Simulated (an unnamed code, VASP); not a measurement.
## SrTiO3: VASP beside the unnamed code

```
Sr Ti O
1.0
     2.80120   -2.79112    0.00101
     2.80120    2.79112    0.00101
    -0.01367    0.00000    3.93583
Sr Ti O
1 1 3
Cartesian
  2.8630 0.0000 1.9395
  0.0713 0.0000 3.8969
  4.1509 1.3972 0.0240
  4.1509 -1.3972 0.0240
  5.5418 0.0000 1.9933
```

Change from the starting cell: the structure that the rattled cell fell into.

Alike in both runs: functional PBE; k mesh 8 × 8 × 8; occupations gaussian, width 0.02 eV; no spin polarisation.

The unnamed code relaxed the structure, and its values are those at the end. VASP's run is a single point on that final structure, the one shown.

|  | VASP | unnamed code |
| --- | --- | --- |
| version | VASP 6.6.1 | unnamed code |
| potentials or method | VASP PAW PBE potentials, release 64 (Sr_sv, Ti_sv, O) | scalar-relativistic, plane waves, PAW |
| plane-wave cutoff (eV) | 520 | 420 |
| valence electrons in the cell | 40 | 40 |

```tsv
	VASP	unnamed code	unnamed code less VASP
gap on the k mesh at the Fermi level (eV)	2.12	2.15	+0.027
least direct gap on the mesh (eV)	2.65	2.66	+0.017
pressure (GPa)	0.6	0.0	-0.61
rms of the force components (eV/Å)	0.020	0.002	-0.0181
```

Run times:

|  | VASP | unnamed code |
| --- | --- | --- |
| wall time | not given | 199 s |
| run on | 1 core | 1 thread |
| processor | Intel Xeon 6975P-C (Granite Rapids) | Arm Neoverse V1 |
| launch command | `mpirun -np 1 vasp_std > vasp.out` | `dft run input.yaml --threads 1 --pin off --max-ram 2560MiB --backend cpu --events-out ev --progress --plain --runs-dir out` |

Each time is that of a single run on a shared host, so it is rough. The unnamed code's time covers its whole relaxation, of 7 steps. The unnamed code was a development build. These times show the scale of the cost.
